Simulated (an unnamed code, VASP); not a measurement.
## One calculation of Zn, two programs

```
CELL_PARAMETERS angstrom
2.61549 0.00000 0.00000
-1.30775 2.26509 0.00000
0.00000 0.00000 4.86462
ATOMIC_POSITIONS crystal
Zn 0.33333 0.66667 0.25000
Zn 0.66667 0.33333 0.75000
```

Alike in both runs: task single point; functional PBE; k mesh 10 × 10 × 5; occupations fermi-dirac, width 0.15 eV; no spin polarisation.

|  | VASP | unnamed code |
| --- | --- | --- |
| version | VASP 6.6.1 | unnamed code |
| potentials or method | VASP PAW PBE potentials, release 64 (Zn), cutoff 500 eV | plane waves, PAW |
| valence electrons in the cell | 24 | 24 |

```csv
,VASP,unnamed code,unnamed code less VASP
pressure (GPa),4.7,4.3,-0.42
"traceless stress, the component that is largest in VASP (GPa)",-0.86,-0.70,+0.165
```

With one functional, cell and mesh, what is left measures potentials, basis and numerics.
